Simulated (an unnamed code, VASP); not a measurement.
CaH: VASP beside the unnamed code

```
CELL_PARAMETERS angstrom
3.71298 0.00000 0.00000
-1.85649 3.21553 0.00000
0.00000 0.00000 5.80458
ATOMIC_POSITIONS crystal
Ca 0.33333 0.66667 0.25000
Ca 0.66667 0.33333 0.75000
H 0.00000 0.00000 0.00000
H 0.00000 0.00000 0.50000
```

Change from the starting cell: species swapped into the FeSb type (P6_3/mmc, No. 194).

Alike in both runs: functional PBE; k mesh 6 × 6 × 4; occupations gaussian, width 0.1 eV; no spin polarisation.

The unnamed code relaxed the structure, and its values are those at the end. VASP's run is a single point on that final structure, the one shown.

```csv
,VASP,unnamed code
version,VASP 6.6.1,unnamed code
potentials or method,"VASP PAW PBE potentials, release 64 (Ca_sv, H)","scalar-relativistic, plane waves, PAW"
plane-wave cutoff (eV),520,420
valence electrons in the cell,22,22
```

|  | VASP | unnamed code | unnamed code less VASP |
| --- | --- | --- | --- |
| gap on the k mesh at the Fermi level (eV) | none | none | - |
| pressure (GPa) | 0.1 | 0.1 | -0.04 |

A gap of «none» marks a metal or a gap that the smearing closes.

Time and hardware:

|  | VASP | unnamed code |
| --- | --- | --- |
| wall time | not given | 11 s |
| run on | 1 core | 1 thread |
| processor | AMD EPYC 7R13 | Arm Neoverse V1 |
| launch command | `mpirun -np 1 vasp_std > vasp.out` | `dft run input.yaml --threads 1 --pin off --max-ram 2048MiB --backend cpu --events-out ev --progress --plain --runs-dir out` |

Each time is that of a single run on a shared host, so it is rough. The unnamed code's time covers its whole relaxation, of 9 steps. The unnamed code was a development build. These times show the scale of the cost.
